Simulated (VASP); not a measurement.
# Ta2Si in VASP: notebook, part 2 of 2

VASP 6.6.1. The steps go on from the part before.

## 3. Single point, PBEsol

The input, INCAR:

```
SYSTEM = Ta2Si
ALGO = Fast
EDIFF = 1E-6
ENCUT = 520
GGA = PS
ISIF = 2
ISMEAR = 0
LASPH = .True.
LCHARG = .True.
LELF = .True.
LREAL = .False.
LVHAR = .True.
LWAVE = .False.
NBANDS = 20
NELM = 100
PREC = Accurate
SIGMA = 0.05
```

The input, KPOINTS:

```
k-points
0
Gamma
  10 10 10
  0 0 0
```

The input, POSCAR:

```
Ta2Si
1.0
    0.0149727194      2.9945438870      2.9945438870
    2.9945438870      0.0149727194      2.9945438870
    3.0095166064      3.0095166064      0.0000000000
Ta Si
2 1
Direct
    0.2500000000      0.2500000000      0.2500000000
    0.7500000000      0.7500000000      0.7500000000
    0.0000000000      0.0000000000      0.0000000000
```

Potentials or basis: VASP PAW PBE potentials, release 64 (Ta_pv, Si).

Started as:

```bash
cat potpaw_PBE.64/Ta_pv/POTCAR potpaw_PBE.64/Si/POTCAR > POTCAR
mpirun -np 1 vasp_std > vasp.out
```

OUTCAR:

```text
SYSTEM = Ta2Si
   EDIFF = 1E-6
   ENCUT = 520
   GGA = PS
   ISIF = 2
   ISMEAR = 0
   LASPH = .True.
   LREAL = .False.
   NELM = 100
   PREC = Accurate

 ion  position               nearest neighbor table
   1  0.250  0.250  0.250-   3 2.58   3 2.58   3 2.60   3 2.60   2 2.99   2 2.99   2 2.99   2 2.99
                             2 2.99   2 2.99
   2  0.750  0.750  0.750-   3 2.58   3 2.58   3 2.60   3 2.60   1 2.99   1 2.99   1 2.99   1 2.99
                             1 2.99   1 2.99
   3  0.000  0.000  0.000-   2 2.58   2 2.58   1 2.58   1 2.58   2 2.60   1 2.60   2 2.60   1 2.60

  LATTYP: Found a body centered orthorhombic cell.
 ALAT       =     4.2137499553
 B/A-ratio  =     1.0100502512
 C/A-ratio  =     1.4213201632

  Lattice vectors:

 A1 = (   2.9945438870,   0.0149727194,  -2.9945438870)
 A2 = (  -2.9945438870,  -0.0149727194,  -2.9945438870)
 A3 = (   0.0149727194,   2.9945438870,   2.9945438870)

Analysis of symmetry for initial positions (statically):
=====================================================================
 Subroutine PRICEL returns:
 Original cell was already a primitive cell.

 Routine SETGRP: Setting up the symmetry group for a
 body centered orthorhombic supercell.

 Subroutine GETGRP returns: Found  8 space group operations
 (whereof  8 operations were pure point group operations)
 out of a pool of  8 trial point group operations.

The static configuration has the point symmetry D_2h.

Analysis of symmetry for dynamics (positions and initial velocities):
=====================================================================
 Subroutine PRICEL returns:
 Original cell was already a primitive cell.

 Routine SETGRP: Setting up the symmetry group for a
 body centered orthorhombic supercell.

 Subroutine GETGRP returns: Found  8 space group operations
 (whereof  8 operations were pure point group operations)
 out of a pool of  8 trial point group operations.

The dynamic configuration has the point symmetry D_2h.

 Subroutine INISYM returns: Found  8 space group operations
 (whereof  8 operations are pure point group operations),
 and found     1 'primitive' translations

----------------------------------------------------------------------------------------

                                     Primitive cell

  volume of cell :      53.7046

  direct lattice vectors                    reciprocal lattice vectors
     0.014972719  2.994543887  2.994543887    -0.167809383  0.167809383  0.166970336
     2.994543887  0.014972719  2.994543887     0.167809383 -0.167809383  0.166970336
     3.009516606  3.009516606  0.000000000     0.166139638  0.166139638 -0.166970336

  length of vectors
     4.234951046  4.234951046  4.256099201     0.290170763  0.290170763  0.288242696

  position of ions in fractional coordinates (direct lattice)
     0.250000000  0.250000000  0.250000000
     0.750000000  0.750000000  0.750000000
     0.000000000  0.000000000  0.000000000

  ion indices of the primitive-cell ions
   primitive index   ion index
                 1           1
                 2           2
                 3           3

----------------------------------------------------------------------------------------

 KPOINTS: k-points

Automatic generation of k-mesh.
 Grid dimensions read from file:
 generate k-points for:   10   10   10

 Generating k-lattice:

  Cartesian coordinates                     Fractional coordinates (reciprocal lattice)
    -0.016780938  0.016780938  0.016697034     0.100000000  0.000000000  0.000000000
     0.016780938 -0.016780938  0.016697034     0.000000000  0.100000000  0.000000000
     0.016613964  0.016613964 -0.016697034     0.000000000  0.000000000  0.100000000

  Length of vectors
     0.029017076  0.029017076  0.028824270

  Shift w.r.t. Gamma in fractional coordinates (k-lattice)
     0.000000000  0.000000000  0.000000000

 Subroutine IBZKPT returns following result:
 ===========================================

 Found    171 irreducible k-points:

 Following reciprocal coordinates:
            Coordinates               Weight
  0.000000  0.000000  0.000000      1.000000
  0.100000 -0.000000  0.000000      4.000000
  0.200000 -0.000000  0.000000      4.000000
  0.300000  0.000000  0.000000      4.000000
  0.400000  0.000000  0.000000      4.000000
  0.500000  0.000000  0.000000      2.000000
[... 16 lines left out ...]
  0.300000  0.300000  0.000000      2.000000
  0.400000  0.300000  0.000000      4.000000
 [... further k-points ...]
   k-points           NKPTS =    171   k-points in BZ     NKDIM =    171   number of bands    NBANDS=     20
   number of dos      NEDOS =    301   number of ions     NIONS =      3
   total plane-waves  NPLWV =  32768
   dimension x,y,z NGX =    32 NGY =   32 NGZ =   32
   dimension x,y,z NGXF=    64 NGYF=   64 NGZF=   64
   ions per type =               2   1
   NGX,Y,Z   is equivalent  to a cutoff of  12.56, 12.56, 12.50 a.u.
   NGXF,Y,Z  is equivalent  to a cutoff of  25.12, 25.12, 25.00 a.u.
 SYSTEM =  Ta2Si
   PREC   = accura    normal or accurate (medium, high low for compatibility)
   ISTART =      0    job   : 0-new  1-cont  2-samecut
   ICHARG =      2    charge: 1-file 2-atom 10-const
   ISPIN  =      1    spin polarized calculation?
   LNONCOLLINEAR =      F non collinear calculations
   LSORBIT =      F    spin-orbit coupling
   LASPH  =      T    aspherical Exc in radial PAW
   ENCUT  =  520.0 eV  38.22 Ry    6.18 a.u.   7.87  7.87  7.91*2*pi/ulx,y,z
   NELM   =    100;   NELMIN=  2; NELMDL= -5     # of ELM steps
   EDIFF  = 0.1E-05   stopping-criterion for ELM
   LREAL  =      F    real-space projection
   EDIFFG = 0.1E-04   stopping-criterion for IOM
   NSW    =      0    number of steps for IOM
   IBRION =     -1    ionic relax: 0-MD 1-quasi-New 2-CG
   NFREE  =      0    steps in history (QN), initial steepest desc. (CG)
   ISIF   =      2    stress and relaxation
   ISYM   =      2    0-nonsym 1-usesym 2-fastsym
   POTIM  = 0.5000    time-step for ionic-motion
   TEBEG  =    0.0;   TEEND  =   0.0 temperature during run
   PSTRESS=    0.0 pullay stress
   NELECT =      26.0000    total number of electrons
   NUPDOWN=      -1.0000    fix difference up-down
   EMIN   =  10.00;   EMAX   =-10.00  energy-range for DOS
   EFERMI =   0.00;   METHOD = LEGACY
   ISMEAR =     0;   SIGMA  =   0.05  broadening in eV -4-tet -1-fermi 0-gaus
   EFERMI_NEDOS =   21; number of points for ismear=-14 and -15
   IALGO  =     68    algorithm
   IMIX   =      4    mixing-type and parameters
     AMIX     =   0.40;   BMIX     =  1.00
     AMIX_MAG =   1.60;   BMIX_MAG =  1.00
  volume/ion in A,a.u.               =      17.90       120.81
  Fermi-wavevector in a.u.,A,eV,Ry     =   1.285471  2.429188 22.482746  1.652435
  Thomas-Fermi vector in A             =   2.417603
   LORBIT       =      0    0 simple, 1 ext, 2 COOP (PROOUT), +10 PAW based schemes
   GGA     = PS    functional components
   LHFCALC =     F    Hartree Fock is set to
   AEXX    =    0.0000 exact exchange contribution
   IVDW    =     0    specifies the selected vdW correction
   LEPSILON=     F    determine dielectric tensor
   LRPA    =     F    only Hartree local field effects (RPA)
 non-spin polarized calculation
 RMM-DIIS sequential band-by-band and
 Gauss-broadening in eV      SIGMA  =   0.05
  energy-cutoff  :      520.00
  volume of cell :       53.70
 maximum number of plane-waves:      1460
   NGX = 15   NGY = 15   NGZ = 15

 number of electron      25.9999997 magnetization

 Free energy of the ion-electron system (eV)
  ---------------------------------------------------
  ext. energy  EPLUGINS =         0.00000000
  ---------------------------------------------------
  free energy    TOTEN  =       -30.62274142 eV

  energy without entropy =      -30.62001049  energy(sigma->0) =      -30.62137596

 E-fermi :   6.4221     XC(G=0): -11.8379

 val. band max:        6.4218894905   @ k =  -0.3000   0.3000   0.2000
 cond. band min:       6.4264630520   @ k =  -0.4000   0.3000   0.1000
 fundamental gap:      0.0045735615
 Fermi energy:         6.4220918985

 k-point     1 :       0.0000    0.0000    0.0000
  band No.  band energies     occupation
      1     -28.2486      2.00000
      2     -28.2477      2.00000
      3     -28.2468      2.00000
      4     -27.8399      2.00000
      5     -27.8347      2.00000
      6     -27.8298      2.00000
[... 12 lines left out ...]
     19      12.3882      0.00000
[... 513 lines left out ...]
      4     -27.8465      2.00000
      5     -27.8125      2.00000
      6     -27.8016      2.00000
[... 12 lines left out ...]
     19      11.2703      0.00000
     20      12.9962      0.00000

 [... further k-points ...]
[... 5 lines left out ...]
  --------------------------------------------------------------------------------------
  -------------------------------------------------------------------------------------
  Total        0.0936218      0.0936218      0.1007520     -0.1956681      0.0000000      0.0000000
  in kB        2.7930357      2.7930357      3.0057501     -5.8374004      0.0000000      0.0000000
  external PRESSURE =       2.8639405 kB  Pullay stress =       0.0000000 kB

 VOLUME and BASIS-vectors are now :
 -----------------------------------------------------------------------------
  energy-cutoff  :      520.00
  volume of cell :       53.70
      direct lattice vectors                 reciprocal lattice vectors
     0.014972719  2.994543887  2.994543887    -0.167809383  0.167809383  0.166970336
     2.994543887  0.014972719  2.994543887     0.167809383 -0.167809383  0.166970336
     3.009516606  3.009516606  0.000000000     0.166139638  0.166139638 -0.166970336

 POSITION                                       TOTAL-FORCE (eV/Angst)
 -----------------------------------------------------------------------------------
      1.50476      1.50476      1.49727        -0.000000      0.000000     -0.067830
      4.51427      4.51427      4.49182        -0.000000      0.000000      0.067830
      0.00000      0.00000      0.00000         0.000000     -0.000000      0.000000
 -----------------------------------------------------------------------------------
    total drift:                               -0.000000     -0.000000      0.000000

  FREE ENERGIE OF THE ION-ELECTRON SYSTEM (eV)
  ---------------------------------------------------
  free  energy   TOTEN  =       -30.6227414238 eV

  energy  without entropy=      -30.6200104876  energy(sigma->0) =      -30.62137596
```

Wall time 81 s (1 thread of Intel Xeon 6975P-C (Granite Rapids), shared host); peak memory 0.3 GiB.

Results:

```
Free energy            : -30.6227 eV
Pressure               : 0.3 GPa
Largest force          : 0.068 eV/Å
Band gap on the k mesh : zero (band 13 reaches 8.77 eV, above the bottom of band 14 at 5.94 eV)
```

Forces in eV/Å, atoms in the order of the input:
```
Ta   0.000  0.000 -0.068
Ta   0.000  0.000  0.068
Si   0.000  0.000  0.000
```

Levels at points of the mesh, in eV from the Fermi level:
| k point | band 11 | band 12 | band 13 | band 14 | band 15 | band 16 |
| --- | --- | --- | --- | --- | --- | --- |
| (0.00, 0.00, 0.00) | -2.95 | -2.95 | 1.86 | 3.18 | 3.21 | 3.24 |
| (0.50, 0.00, 0.00) | -1.03 | -0.97 | -0.14 | -0.03 | 0.43 | 0.46 |
| (0.50, 0.50, 0.00) | -2.13 | -2.12 | -1.87 | 0.95 | 0.97 | 1.56 |
| (0.00, 0.00, 0.50) | -1.02 | -0.97 | -0.14 | 0.02 | 0.41 | 0.44 |
| (0.50, 0.00, 0.50) | -2.13 | -2.12 | -1.86 | 0.96 | 0.96 | 1.60 |

Caveat: the PAW data sets were made with another functional, which shifts forces and pressure a little; spin-orbit coupling is left out, which moves the levels of the heavy elements.
